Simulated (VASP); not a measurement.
Input of a VASP 6.6.1 run:

File INCAR:

```
PREC = Accurate
ENCUT = 600
EDIFF = 1E-6
ISMEAR = 0
SIGMA = 0.1
LREAL = F
LASPH = T
NELM = 200
ALGO = Normal
ISIF = 2
LWAVE = F
LCHARG = F
GGA = PE
NBANDS = 22
GGA_COMPAT = F
LMAXMIX = 6
```

File KPOINTS:

```
Automatic mesh
0
Gamma
  12 12 6
```

File POSCAR:

```
Pr2F
1.0
    3.6038821311      0.0000000000      0.0000000000
   -1.8019410655      3.1210534778      0.0000000000
    0.0000000000      0.0000000000      7.9984819942
Pr F
2 1
Direct
    0.0000000000      0.0000000000      0.7865264974
    0.0000000000      0.0000000000      0.2134735026
    0.0000000000      0.0000000000      0.5000000000
```

Potentials or basis: VASP PAW PBE potentials, release 64 (Pr_3, F), 4f in core.

Launch:

```console
$ cat potpaw_PBE.64/Pr_3/POTCAR potpaw_PBE.64/F/POTCAR > POTCAR
$ mpirun -np 1 vasp_std > vasp.out
```

(1) What does it give for the band gap on the k mesh?

(2) Estimate the largest force.

Results:

(1) zero (an odd number of electrons rules out a gap without spin polarisation).

(2) 0.017 eV/Å.

Caveat: spin-orbit coupling is left out, which moves the levels of the heavy elements; the 4f electrons are frozen in the core, so they carry no moment and show no levels; the run has no spin polarisation.

The PBE single point behind this (3 atoms in its input) took 2.4 min of wall time on one MPI rank of Intel Xeon Platinum 8488C (Sapphire Rapids). The host was shared, so the time is rough.
